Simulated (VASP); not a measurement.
# Te2Mo in VASP: settings compared

Aim: see how the results for Te2Mo move with the level of theory and the settings. Levels: PBE, LDA. Tasks: single point.

Everything below comes from runs of VASP 6.6.1. Logs are shortened: lines on timing, memory, paths and dates and some standing lists are left out, and cuts for length are marked.

### Step 1. The cell of the first run

The cell holds a slab with vacuum, 3 atoms: a = 3.555 Å, b = 3.555 Å, c = 19.616 Å, α = 90.00°, β = 90.00°, γ = 120.00°.

### Step 2. Single point, PBE

Contents of INCAR:

```
PREC     = Accurate       # precision mode
ENCUT    = 400            # plane-wave cutoff, eV
EDIFF    = 1E-6           # SCF threshold, eV
ISMEAR   = 0              # smearing method
SIGMA    = 0.02           # smearing width, eV
LREAL    = False          # projectors in reciprocal space
LASPH    = True           # aspherical terms in the spheres
NELM     = 120            # most SCF steps
ALGO     = Normal         # electronic algorithm
ISIF     = 2              # what is computed and relaxed
LWAVE    = False          # write WAVECAR
LCHARG   = False          # write CHGCAR
LDIPOL   = True         
IDIPOL   = 3            
DIPOL    = 0.5 0.5 0.500
GGA      = PE             # functional
NBANDS   = 20             # bands
GGA_COMPAT= False        
NELMDL   = -8
```

Contents of KPOINTS:

```
Automatic mesh
0
Gamma
  12 12 1
```

Contents of POSCAR:

```
Te2Mo
1.0
    3.5552932050      0.0000000000      0.0000000000
   -1.7776466030      3.0789742340      0.0000000000
    0.0000000000      0.0000000000     19.6156044960
Te Mo
2 1
Direct
    0.3333333333      0.6666666667      0.4078385655
    0.3333333333      0.6666666667      0.5921614345
    0.6666666667      0.3333333333      0.5000000000
```

Potentials or basis: VASP PAW PBE potentials, release 64 (Te, Mo_sv).

Run with:

```bash
cat potpaw_PBE.64/Te/POTCAR potpaw_PBE.64/Mo_sv/POTCAR > POTCAR
mpirun -np 1 vasp_std > vasp.out
```

OUTCAR:

```text
PREC = Accurate
   ENCUT = 400
   EDIFF = 1E-6
   ISMEAR = 0
   LREAL = False
   LASPH = True
   NELM = 120
   ISIF = 2
   GGA = PE
   NELMDL = -8

 ion  position               nearest neighbor table
   1  0.333  0.667  0.408-   3 2.74   3 2.74   3 2.74   2 3.62
   2  0.333  0.667  0.592-   3 2.74   3 2.74   3 2.74   1 3.62
   3  0.667  0.333  0.500-   1 2.74   2 2.74   1 2.74   2 2.74   1 2.74   2 2.74

  LATTYP: Found a hexagonal cell.
 ALAT       =     3.5552932050
 C/A-ratio  =     5.5172958642

  Lattice vectors:

 A1 = (   3.5552932050,   0.0000000000,   0.0000000000)
 A2 = (  -1.7776466030,   3.0789742340,   0.0000000000)
 A3 = (   0.0000000000,   0.0000000000,  19.6156044960)

Analysis of symmetry for initial positions (statically):
=====================================================================
 Subroutine PRICEL returns:
 Original cell was already a primitive cell.

 Routine SETGRP: Setting up the symmetry group for a
 hexagonal supercell.

 Subroutine GETGRP returns: Found 12 space group operations
 (whereof 12 operations were pure point group operations)
 out of a pool of 24 trial point group operations.

The static configuration has the point symmetry D_3h.

Analysis of symmetry for dynamics (positions and initial velocities):
=====================================================================
 Subroutine PRICEL returns:
 Original cell was already a primitive cell.

 Routine SETGRP: Setting up the symmetry group for a
 hexagonal supercell.

 Subroutine GETGRP returns: Found 12 space group operations
 (whereof 12 operations were pure point group operations)
 out of a pool of 24 trial point group operations.

The dynamic configuration has the point symmetry D_3h.

 Subroutine INISYM returns: Found 12 space group operations
 (whereof 12 operations are pure point group operations),
 and found     1 'primitive' translations

----------------------------------------------------------------------------------------

                                     Primitive cell

  volume of cell :     214.7253

  direct lattice vectors                    reciprocal lattice vectors
     3.555293205  0.000000000  0.000000000     0.281270754  0.162391745  0.000000000
    -1.777646603  3.078974234  0.000000000     0.000000000  0.324783491  0.000000000
     0.000000000  0.000000000 19.615604496     0.000000000  0.000000000  0.050979821

  length of vectors
     3.555293205  3.555293206 19.615604496     0.324783491  0.324783491  0.050979821

  position of ions in fractional coordinates (direct lattice)
     0.333333333  0.666666667  0.407838566
     0.333333333  0.666666667  0.592161434
     0.666666667  0.333333333  0.500000000

  ion indices of the primitive-cell ions
   primitive index   ion index
                 1           1
                 2           2
                 3           3

----------------------------------------------------------------------------------------

 KPOINTS: Automatic mesh

Automatic generation of k-mesh.
 Grid dimensions read from file:
 generate k-points for:   12   12    1

 Generating k-lattice:

  Cartesian coordinates                     Fractional coordinates (reciprocal lattice)
     0.023439229  0.013532645  0.000000000     0.083333333  0.000000000  0.000000000
     0.000000000  0.027065291  0.000000000     0.000000000  0.083333333  0.000000000
     0.000000000  0.000000000  0.050979821     0.000000000  0.000000000  1.000000000

  Length of vectors
     0.027065291  0.027065291  0.050979821

  Shift w.r.t. Gamma in fractional coordinates (k-lattice)
     0.000000000  0.000000000  0.000000000

 Subroutine IBZKPT returns following result:
 ===========================================

 Found     19 irreducible k-points:

 Following reciprocal coordinates:
            Coordinates               Weight
  0.000000  0.000000  0.000000      1.000000
  0.083333  0.000000  0.000000      6.000000
  0.166667 -0.000000  0.000000      6.000000
  0.250000 -0.000000  0.000000      6.000000
  0.333333  0.000000  0.000000      6.000000
  0.416667  0.000000  0.000000      6.000000
[... 11 lines left out ...]
  0.333333  0.250000  0.000000     12.000000
  0.333333  0.333333  0.000000      2.000000
   k-points           NKPTS =     19   k-points in BZ     NKDIM =     19   number of bands    NBANDS=     20
   number of dos      NEDOS =    301   number of ions     NIONS =      3
   total plane-waves  NPLWV =  73728
   dimension x,y,z NGX =    24 NGY =   24 NGZ =  128
   dimension x,y,z NGXF=    48 NGYF=   48 NGZF=  256
   ions per type =               2   1
   NGX,Y,Z   is equivalent  to a cutoff of  11.22, 11.22, 10.85 a.u.
   NGXF,Y,Z  is equivalent  to a cutoff of  22.44, 22.44, 21.70 a.u.
 SYSTEM =  unknown system
   PREC   = accura    normal or accurate (medium, high low for compatibility)
   ISTART =      0    job   : 0-new  1-cont  2-samecut
   ICHARG =      2    charge: 1-file 2-atom 10-const
   ISPIN  =      1    spin polarized calculation?
   LNONCOLLINEAR =      F non collinear calculations
   LSORBIT =      F    spin-orbit coupling
   LASPH  =      T    aspherical Exc in radial PAW
   ENCUT  =  400.0 eV  29.40 Ry    5.42 a.u.   5.80  5.80 31.99*2*pi/ulx,y,z
   NELM   =    120;   NELMIN=  2; NELMDL= -8     # of ELM steps
   EDIFF  = 0.1E-05   stopping-criterion for ELM
   LREAL  =      F    real-space projection
   EDIFFG = 0.1E-04   stopping-criterion for IOM
   NSW    =      0    number of steps for IOM
   IBRION =     -1    ionic relax: 0-MD 1-quasi-New 2-CG
   NFREE  =      0    steps in history (QN), initial steepest desc. (CG)
   ISIF   =      2    stress and relaxation
   ISYM   =      2    0-nonsym 1-usesym 2-fastsym
   POTIM  = 0.5000    time-step for ionic-motion
   TEBEG  =    0.0;   TEEND  =   0.0 temperature during run
   PSTRESS=    0.0 pullay stress
   NELECT =      26.0000    total number of electrons
   NUPDOWN=      -1.0000    fix difference up-down
   EMIN   =  10.00;   EMAX   =-10.00  energy-range for DOS
   EFERMI =   0.00;   METHOD = LEGACY
   ISMEAR =     0;   SIGMA  =   0.02  broadening in eV -4-tet -1-fermi 0-gaus
   EFERMI_NEDOS =   21; number of points for ismear=-14 and -15
   IALGO  =     38    algorithm
   IMIX   =      4    mixing-type and parameters
     AMIX     =   0.40;   BMIX     =  1.00
     AMIX_MAG =   1.60;   BMIX_MAG =  1.00
  volume/ion in A,a.u.               =      71.58       483.01
  Fermi-wavevector in a.u.,A,eV,Ry     =   0.809913  1.530513  8.924859  0.655959
  Thomas-Fermi vector in A             =   1.918991
   LORBIT       =      0    0 simple, 1 ext, 2 COOP (PROOUT), +10 PAW based schemes
   GGA     = PE    functional components
   LHFCALC =     F    Hartree Fock is set to
   AEXX    =    0.0000 exact exchange contribution
   IVDW    =     0    specifies the selected vdW correction
   LEPSILON=     F    determine dielectric tensor
   LRPA    =     F    only Hartree local field effects (RPA)
 non-spin polarized calculation
 Gauss-broadening in eV      SIGMA  =   0.02
  energy-cutoff  :      400.00
  volume of cell :      214.73
 maximum number of plane-waves:      3922
 NGX is ok and might be reduce to    24

 dipolmoment           0.000000      0.000000     -0.000000 electrons x Angstroem

 number of electron      26.0000000 magnetization

 dipolmoment           0.000000      0.000000      0.000000 electrons x Angstroem

 Free energy of the ion-electron system (eV)
  ---------------------------------------------------
  ext. energy  EPLUGINS =         0.00000000
  ---------------------------------------------------
  free energy    TOTEN  =       -18.02289782 eV

  energy without entropy =      -18.02289782  energy(sigma->0) =      -18.02289782

 E-fermi :  -0.2752     XC(G=0):  -4.2532

 val. band max:       -0.3888337164   @ k =   0.3333   0.3333   0.0000
 cond. band min:       0.6874839934   @ k =   0.3333   0.3333   0.0000
 fundamental gap:      1.0763177097
 Fermi energy:        -0.2751757667

 k-point     1 :       0.0000    0.0000    0.0000
  band No.  band energies     occupation
      1     -61.0744      2.00000
      2     -35.2231      2.00000
      3     -35.1197      2.00000
      4     -35.1197      2.00000
      5     -12.9190      2.00000
      6     -11.9817      2.00000
[... 12 lines left out ...]
     19       4.1520      0.00000
     20       4.9022      0.00000

 k-point     2 :       0.0833    0.0000    0.0000
  band No.  band energies     occupation
      1     -61.0738      2.00000
      2     -35.2212      2.00000
      3     -35.1274      2.00000
      4     -35.1215      2.00000
      5     -12.8255      2.00000
      6     -11.9167      2.00000
[... 12 lines left out ...]
     19       4.2686      0.00000
     20       5.0509      0.00000

 k-point     3 :       0.1667   -0.0000    0.0000
  band No.  band energies     occupation
      1     -61.0723      2.00000
      2     -35.2167      2.00000
      3     -35.1485      2.00000
      4     -35.1265      2.00000
      5     -12.5541      2.00000
      6     -11.7286      2.00000
[... 12 lines left out ...]
     19       4.6019      0.00000
     20       5.3714      0.00000

 k-point     4 :       0.2500   -0.0000    0.0000
  band No.  band energies     occupation
      1     -61.0702      2.00000
      2     -35.2103      2.00000
      3     -35.1772      2.00000
      4     -35.1332      2.00000
      5     -12.1356      2.00000
      6     -11.4406      2.00000
[... 314 lines left out ...]
 k-point    18 :       0.3333    0.2500    0.0000
  band No.  band energies     occupation
      1     -61.0653      2.00000
      2     -35.2146      2.00000
      3     -35.1954      2.00000
      4     -35.1790      2.00000
      5     -10.7918      2.00000
      6     -10.5348      2.00000
[... 12 lines left out ...]
     19       5.5268      0.00000
     20       6.6950      0.00000

 k-point    19 :       0.3333    0.3333    0.0000
  band No.  band energies     occupation
      1     -61.0650      2.00000
      2     -35.2065      2.00000
      3     -35.1945      2.00000
      4     -35.1915      2.00000
      5     -10.6993      2.00000
      6     -10.4702      2.00000
[... 12 lines left out ...]
     19       4.7404      0.00000
     20       6.9210      0.00000

------------------------ aborting loop because EDIFF is reached ----------------------------------------

 vacuum level on the upper side and lower side of the slab       (xc-potential included)        -0.138        -0.138

  FORCE on cell =-STRESS in cart. coord.  units (eV):
  Direction    XX          YY          ZZ          XY          YZ          ZX
  --------------------------------------------------------------------------------------
  -------------------------------------------------------------------------------------
  Total       -0.1068621     -0.1068621     -0.0593407      0.0000000      0.0000000     -0.0000000
  in kB       -0.7973537     -0.7973537     -0.4427720      0.0000000      0.0000000     -0.0000000
  external PRESSURE =      -0.6791598 kB  Pullay stress =       0.0000000 kB

 VOLUME and BASIS-vectors are now :
 -----------------------------------------------------------------------------
  energy-cutoff  :      400.00
  volume of cell :      214.73
      direct lattice vectors                 reciprocal lattice vectors
     3.555293205  0.000000000  0.000000000     0.281270754  0.162391745  0.000000000
    -1.777646603  3.078974234  0.000000000     0.000000000  0.324783491  0.000000000
     0.000000000  0.000000000 19.615604496     0.000000000  0.000000000  0.050979821

 POSITION                                       TOTAL-FORCE (eV/Angst)
 -----------------------------------------------------------------------------------
     -0.00000      2.05265      8.00000        -0.000000     -0.000000     -0.014665
     -0.00000      2.05265     11.61560         0.000000      0.000000      0.014665
      1.77765      1.02632      9.80780        -0.000000      0.000000      0.000000
 -----------------------------------------------------------------------------------
    total drift:                               -0.000001      0.000000      0.000000

  FREE ENERGIE OF THE ION-ELECTRON SYSTEM (eV)
  ---------------------------------------------------
  free  energy   TOTEN  =       -18.0228978227 eV

  energy  without entropy=      -18.0228978227  energy(sigma->0) =      -18.02289782

 vacuum level on the upper side and lower side of the slab         4.400         4.400
```

Wall time 80 s (1 thread of Intel Xeon 8481C, shared host); peak memory 0.27 GiB.

Results:

```yaml
Free_energy: -18.0229 eV
Largest_force: 0.015 eV/Å
Band_gap_on_the_k_mesh: 1.08 eV
```

Forces on the atoms (eV/Å):
```
Te   0.000  0.000 -0.015
Te   0.000  0.000  0.015
Mo   0.000  0.000  0.000
```

Levels at points of the mesh, in eV from the valence-band top:
| k point | band 11 | band 12 | band 13 | band 14 | band 15 | band 16 |
| --- | --- | --- | --- | --- | --- | --- |
| (0.00, 0.00, 0.00) | -0.87 | -0.87 | -0.45 | 3.05 | 3.05 | 3.32 |
| (0.50, 0.00, 0.00) | -1.61 | -0.72 | -0.32 | 1.39 | 1.73 | 3.26 |

Caveat: spin-orbit coupling is left out, which moves the levels of the heavy elements.

### Step 3. Single point, LDA

This run uses another cell than the first one.

Contents of INCAR:

```
SYSTEM = Te2Mo
  ALGO = Normal
  DIPOL = 0.5 0.5 0.500
  EDIFF = 1E-6
  ENCUT = 400
  GGA = CA
  GGA_COMPAT = .FALSE.
  IDIPOL = 3
  ISIF = 2
  ISMEAR = 0
  LASPH = .TRUE.
  LCHARG = .FALSE.
  LDIPOL = .TRUE.
  LREAL = .FALSE.
  LWAVE = .FALSE.
  NBANDS = 20
  NELM = 120
  NELMDL = -8
  PREC = Accurate
  SIGMA = 0.02
```

Contents of KPOINTS:

```
k-points
0
G
  12 12 1
  0 0 0
```

Contents of POSCAR:

```
Te2Mo
1.0
    3.5552932050      0.0000000000      0.0000000000
   -1.7776466030      3.0789742340      0.0000000000
    0.0000000000      0.0000000000     27.2312089920
Te Mo
2 1
Direct
    0.3333333333      0.6666666667      0.4336128540
    0.3333333333      0.6666666667      0.5663871460
    0.6666666667      0.3333333333      0.5000000000
```

Potentials or basis: VASP PAW LDA potentials, release 64 (Te, Mo_sv).

Run with:

```bash
cat potpaw_LDA.64/Te/POTCAR potpaw_LDA.64/Mo_sv/POTCAR > POTCAR
mpirun -np 1 vasp_std > vasp.out
```

Run time: 83 s. Hardware: 1 thread of Intel Xeon 8481C, shared host; peak memory 0.27 GiB.

Results (log left out):

- Free energy: -20.4006 eV
- Largest force: 0.580 eV/Å
- Band gap on the k mesh: 1.07 eV

Forces on the atoms (eV/Å):
```
Te   0.000  0.000  0.580
Te   0.000  0.000 -0.580
Mo   0.000  0.000  0.000
```

Levels at points of the mesh, in eV from the valence-band top:
```csv
k point,band 10,band 11,band 12,band 13,band 14,band 15,band 16,band 17
"(0.00, 0.00, 0.00)",-1.63,-0.86,-0.86,-0.43,3.05,3.05,3.32,3.32
"(0.50, 0.00, 0.00)",-2.25,-1.57,-0.69,-0.30,1.40,1.73,3.25,3.65
```

Caveat: spin-orbit coupling is left out, which moves the levels of the heavy elements.

### Step 4. Single point, PBE

This run uses another cell than the first one.

Contents of INCAR:

```
PREC = Accurate
ENCUT = 400
EDIFF = 1E-6
ISMEAR = 0
SIGMA = 0.02
LREAL = False
LASPH = True
NELM = 120
ALGO = Normal
ISIF = 2
LWAVE = False
LCHARG = True
LDIPOL = True
IDIPOL = 3
DIPOL = 0.5 0.5 0.500
GGA = PE
LELF = True
LVHAR = True
LVACPOTAV = True
NBANDS = 20
GGA_COMPAT = False
NELMDL = -8
```

Contents of KPOINTS:

```
regular mesh
0
Gamma
  12 12 1
```

Contents of POSCAR:

```
Te2Mo
1.0
    3.5043345380      0.0000000000      0.0000000000
   -1.7521672690      3.0348427330      0.0000000000
    0.0000000000      0.0000000000     27.2669629910
Te Mo
2 1
Direct
    0.3333333333      0.6666666667      0.4333720903
    0.3333333333      0.6666666667      0.5666279097
    0.6666666667      0.3333333333      0.5000000000
```

Potentials or basis: VASP PAW PBE potentials, release 64 (Te, Mo_sv).

Run with:

```bash
cat potpaw_PBE.64/Te/POTCAR potpaw_PBE.64/Mo_sv/POTCAR > POTCAR
mpirun -np 1 vasp_std > vasp.out
```

It took 1.7 min on 1 thread of Intel Xeon 8481C, shared host; peak memory 0.34 GiB.

It converged, with:

* Free energy: -18.0069 eV
* Largest force: 0.155 eV/Å
* Band gap on the k mesh: 1.19 eV

Forces on the atoms (eV/Å):
```
Te   0.000  0.000 -0.155
Te   0.000  0.000  0.155
Mo   0.000  0.000  0.000
```

Levels at points of the mesh, in eV from the valence-band top:
| k point | band 10 | band 11 | band 12 | band 13 | band 14 | band 15 | band 16 | band 17 |
| --- | --- | --- | --- | --- | --- | --- | --- | --- |
| (0.00, 0.00, 0.00) | -1.60 | -0.82 | -0.82 | -0.58 | 3.20 | 3.20 | 3.48 | 3.48 |
| (0.50, 0.00, 0.00) | -2.27 | -1.71 | -0.77 | -0.21 | 1.50 | 1.80 | 3.31 | 3.73 |

Caveat: spin-orbit coupling is left out, which moves the levels of the heavy elements.

### Step 5. Single point, PBE

This run uses another cell than the first one.

Contents of INCAR:

```
SYSTEM = Te2Mo
PREC     = Accurate       ! precision mode
ENCUT    = 400            ! plane-wave cutoff, eV
EDIFF    = 1E-6           ! SCF threshold, eV
ISMEAR   = 0              ! smearing method
SIGMA    = 0.02           ! smearing width, eV
LREAL    = .FALSE.        ! projectors in reciprocal space
LASPH    = .TRUE.         ! aspherical terms in the spheres
NELM     = 120            ! most SCF steps
ALGO     = Normal         ! electronic algorithm
ISIF     = 2              ! what is computed and relaxed
LWAVE    = .FALSE.        ! write WAVECAR
LCHARG   = .FALSE.        ! write CHGCAR
LDIPOL   = .TRUE.       
IDIPOL   = 3            
DIPOL    = 0.5 0.5 0.500
GGA      = PE             ! functional
NBANDS   = 20             ! bands
GGA_COMPAT= .FALSE.      
NELMDL   = -8
```

Contents of KPOINTS:

```
regular mesh
0
G
  6 6 1
  0 0 0
```

Contents of POSCAR:

```
Te2Mo
1.0
    3.5552932050      0.0000000000      0.0000000000
   -1.7776466030      3.0789742340      0.0000000000
    0.0000000000      0.0000000000     27.2312089920
Te Mo
2 1
Direct
    0.3333333333      0.6666666667      0.4336128540
    0.3333333333      0.6666666667      0.5663871460
    0.6666666667      0.3333333333      0.5000000000
```

Run with:

```bash
cat potpaw_PBE.64/Te/POTCAR potpaw_PBE.64/Mo_sv/POTCAR > POTCAR
mpirun -np 1 vasp_std > vasp.out
```

Run time: 93 s. Hardware: 1 thread of Intel Xeon 8481C, shared host; peak memory 0.3 GiB.

The run converged. Its results:

```yaml
Free_energy: -18.0211 eV
Largest_force: 0.019 eV/Å
Band_gap_on_the_k_mesh: 1.07 eV
```

Forces in eV/Å, atoms in the order of the input:
```
Te   0.000  0.000 -0.019
Te   0.000  0.000  0.019
Mo   0.000  0.000  0.000
```

Levels at points of the mesh, in eV from the valence-band top:
| k point | band 9 | band 10 | band 11 | band 12 | band 13 | band 14 | band 15 | band 16 | band 17 | band 18 |
| --- | --- | --- | --- | --- | --- | --- | --- | --- | --- | --- |
| (0.00, 0.00, 0.00) | -1.64 | -1.64 | -0.88 | -0.88 | -0.45 | 3.05 | 3.05 | 3.32 | 3.32 | 4.19 |
| (0.50, 0.00, 0.00) | -3.28 | -2.27 | -1.61 | -0.73 | -0.32 | 1.40 | 1.73 | 3.26 | 3.64 | 3.94 |

Caveat: spin-orbit coupling is left out, which moves the levels of the heavy elements.

### Step 6. Overview

```tsv
level	potentials or basis	cell	k mesh	gap on the mesh (eV)	largest force (eV/Å)
PBE	VASP PAW PBE potentials, release 64 (Te, Mo_sv)	a = 3.555, b = 3.555, c = 19.616 Å, angles 90.0, 90.0, 120.0°, 3 atoms, atomic positions A	12 × 12 × 1	1.08	0.01
LDA	VASP PAW LDA potentials, release 64 (Te, Mo_sv)	a = 3.555, b = 3.555, c = 27.231 Å, angles 90.0, 90.0, 120.0°, 3 atoms, atomic positions A	12 × 12 × 1	1.07	0.58
PBE	VASP PAW PBE potentials, release 64 (Te, Mo_sv)	a = 3.504, b = 3.504, c = 27.267 Å, angles 90.0, 90.0, 120.0°, 3 atoms, atomic positions B	12 × 12 × 1	1.19	0.15
PBE	VASP PAW PBE potentials, release 64 (Te, Mo_sv)	a = 3.555, b = 3.555, c = 27.231 Å, angles 90.0, 90.0, 120.0°, 3 atoms, atomic positions A	6 × 6 × 1	1.07	0.02
```

Alike in all rows: task single point; no spin polarisation; cutoff (eV) 400; smearing gaussian 0.02 eV.

Caveats: spin-orbit coupling is left out, which moves the levels of the heavy elements.

Absolute energies hang on the potentials; compare differences alone.
